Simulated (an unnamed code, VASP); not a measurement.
**One calculation of MoS2, two programs**

Contents of INCAR:

```
ALGO     = Normal         # electronic algorithm
EDIFF    = 1E-6           # SCF threshold, eV
ENCUT    = 520            # plane-wave cutoff, eV
GGA      = PE             # functional
ISIF     = 2              # what is computed and relaxed
ISMEAR   = 1              # smearing method
LASPH    = True           # aspherical terms in the spheres
LCHARG   = False          # write CHGCAR
LREAL    = False          # projectors in reciprocal space
LWAVE    = False          # write WAVECAR
NBANDS   = 20             # bands
NELM     = 60             # most SCF steps
PREC     = Accurate       # precision mode
SIGMA    = 0.1            # smearing width, eV
```

The input KPOINTS:

```
k-points
0
Gamma
  11 11 11
```

The input POSCAR:

```
MoS2
1.0
    1.5658288330      0.9040312768      6.0948400780
   -1.5658288330      0.9040312768      6.0948400780
    0.0000000000     -1.8080635445      6.0948400780
Mo S
1 2
Direct
    0.0000000000      0.0000000000      0.0000000000
    0.2500000000      0.2500000000      0.2500000000
    0.4170000000      0.4170000000      0.4170000000
```

Input for the unnamed code:

```yaml
crystal:
  lattice:
    - [1.5658288330390686, 0.9040312767551063, 6.094840077968526]
    - [-1.5658288330390686, 0.9040312767551063, 6.094840077968526]
    - [0.0, -1.8080635445411195, 6.094840077968526]
  atoms:
    - { symbol: Mo, position: [0.0, 0.0, 0.0] }
    - { symbol: S, position: [0.25, 0.25, 0.25] }
    - { symbol: S, position: [0.417, 0.417, 0.417] }
basis:
  ecutwfc: 500.0
kpoints:
  mp_grid:
    grid: [11, 11, 11]
hamiltonian:
  xc: pbe
scf:
  occupations:
    method: cold
    width: 0.1
output:
  stress: true
```

Alike in both runs: task single point; functional PBE; k mesh 11 × 11 × 11; no spin polarisation.

|  | VASP | unnamed code |
| --- | --- | --- |
| version | VASP 6.6.1 | unnamed code |
| potentials or method | VASP PAW PBE potentials, release 64 (Mo_sv, S), cutoff 520 eV | plane waves, PAW |
| occupations | methfessel-paxton of order 1, width 0.1 eV | cold, width 0.1 eV |
| valence electrons in the cell | 26 | 26 |

|  | VASP | unnamed code | unnamed code less VASP |
| --- | --- | --- | --- |
| pressure (GPa) | 9.9 | 10.1 | +0.16 |
| traceless stress, the component that is largest in VASP (GPa) | 1.89 | 1.94 | +0.051 |
